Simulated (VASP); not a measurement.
Here is a VASP 6.6.1 calculation.

The input INCAR:

```
SYSTEM = Si3N
PREC = Accurate
ENCUT = 1000
EDIFF = 1E-6
ISMEAR = 0
SIGMA = 0.05
LREAL = .False.
LASPH = .True.
NELM = 120
ALGO = Normal
ISIF = 2
LWAVE = .False.
LCHARG = .True.
LDIPOL = .True.
IDIPOL = 3
DIPOL = 0.5 0.5 0.361
GGA = PE
IVDW = 12
LELF = .True.
LVHAR = .True.
LVACPOTAV = .True.
NBANDS = 27
GGA_COMPAT = .False.
NELMDL = -8
```

Contents of KPOINTS:

```
regular mesh
0
Gamma
  9 9 1
  0 0 0
```

Contents of POSCAR:

```
Si3N
1.0
    3.8155170197      0.0000000000      0.0000000000
   -1.9077585099      3.3043346676      0.0000000000
    0.0000000000      0.0000000000     25.7913833664
Si N
6 2
Direct
    0.6666666667      0.3333333333      0.1550905565
    0.3333333333      0.6666666667      0.1859793801
    0.3333333333      0.6666666667      0.2774751471
    0.6666666667      0.3333333333      0.3070263804
    0.6666666667      0.3333333333      0.3997350368
    0.3333333333      0.6666666667      0.4261649408
    0.6666666667      1.3333333333      0.5463601221
    0.6666666667      1.3333333333      0.5890100252
```

Potentials or basis: VASP PAW PBE potentials, release 64 (Si, N_h).

The run is started by

```console
$ cat potpaw_PBE.64/Si/POTCAR potpaw_PBE.64/N_h/POTCAR > POTCAR
$ mpirun -np 1 vasp_std > vasp.out
```

(1) Predict the largest force.

(2) Estimate the band gap on the k mesh.

(3) Predict the dispersion energy per atom.

## Answers

(1) 0.579 eV/Å.

(2) zero (bands 17 and 18 overlap by 0.08 eV).

(3) -0.226 eV.

The PBE+D3(BJ) single point behind this (8 atoms in its input) took 10 min of wall time on one MPI rank of Intel Xeon Platinum 8375C (Ice Lake). The host was shared with other jobs, which can slow a run.
